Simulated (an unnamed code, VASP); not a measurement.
## GaAsSe3: VASP beside the unnamed code

Contents of INCAR:

```
PREC = Accurate
ENCUT = 500
EDIFF = 1E-7
ISMEAR = 0
SIGMA = 0.15
LREAL = False
LASPH = True
NELM = 120
ALGO = Normal
ISIF = 3
LWAVE = False
LCHARG = False
GGA = PE
IBRION = 2
NSW = 36
EDIFFG = -0.08
GGA_COMPAT = False
NELMIN = 4
```

File KPOINTS:

```
Automatic mesh
0
Gamma
  3 3 2
```

The input POSCAR:

```
GaAsSe3
1.0
    4.8642538900      0.0000000000      0.0000000000
   -2.4321269400      4.2125674400      0.0000000000
    0.0000000000      0.0000000000      7.6758089300
Ga As Se
1 1 3
Direct
    0.6666666700      0.3333333300      0.2250700000
    0.3333333300      0.6666666700      0.7796450300
    0.0000000000      0.0000000000      0.0044930000
    0.3333333300      0.6666666700      0.3649359900
    0.6666666700      0.3333333300      0.6258559800
```

Input for the unnamed code:

```yaml
crystal:
  lattice:
    - [4.86425389, 0.0, 0.0]
    - [-2.43212694, 4.21256744, 0.0]
    - [0.0, 0.0, 7.67580893]
  atoms:
    - { symbol: Ga, position: [0.66666667, 0.33333333, 0.22507] }
    - { symbol: As, position: [0.33333333, 0.66666667, 0.77964503] }
    - { symbol: Se, position: [0.0, 0.0, 0.004493] }
    - { symbol: Se, position: [0.33333333, 0.66666667, 0.36493599] }
    - { symbol: Se, position: [0.66666667, 0.33333333, 0.62585598] }
basis:
  ecutwfc: 420
kpoints:
  mp_grid: { grid: [3, 3, 2] }
hamiltonian:
  xc: pbe
scf:
  occupations: { method: gaussian, width: 0.15 }
  lower_state_search: "off"
output:
  forces: true
  stress: true
  eigenvalues: true
relax:
  adjacent_minimum: "off"
  f_tol: 0.08
  max_steps: 16
  cell: { stress_tol: 0.8 }
```

Change from the starting cell: species swapped into the Mg3BiSb type (P3m1, No. 156).

Alike in both runs: task relaxation of cell and atoms; functional PBE; k mesh 3 × 3 × 2; occupations gaussian, width 0.15 eV; no spin polarisation.

|  | VASP | unnamed code |
| --- | --- | --- |
| version | VASP 6.6.1 | unnamed code |
| potentials or method | VASP PAW PBE potentials, release 64 (Ga_d, As, Se), cutoff 500 eV | scalar-relativistic, plane waves, PAW |
| valence electrons in the cell | 36 | 76 |

|  | VASP | unnamed code | unnamed code less VASP |
| --- | --- | --- | --- |
| gap on the k mesh at the Fermi level, each at its own relaxed structure (eV) | 0.55 | 0.50 | -0.058 |
| relaxed volume (Å³/atom) | 24.21 | 23.95 | -0.264 |
| relaxed cell length with the largest relative difference (Å) | 9.471 | 9.306 | -0.1643 |

VASP's potentials hold 36 valence electrons a cell and the unnamed code's 76, so a difference there can come from the potentials and not from the codes.

The k mesh is coarse, so the values compare programs but aren't converged. Noted on VASP's run: the volume moved by over 15 %.

Cost of the runs:

- unnamed code: 157 s of wall time on 1 thread of an AMD EPYC 7571, started by `dft run input.yaml --threads 1 --pin off --max-ram 2560MiB --backend cpu --events-out ev --progress --plain --runs-dir out`.

Each time is that of a single run on a shared host, so it is rough. The unnamed code's time covers its whole relaxation, of 13 steps. The unnamed code was a development build. These times show the scale of the cost.
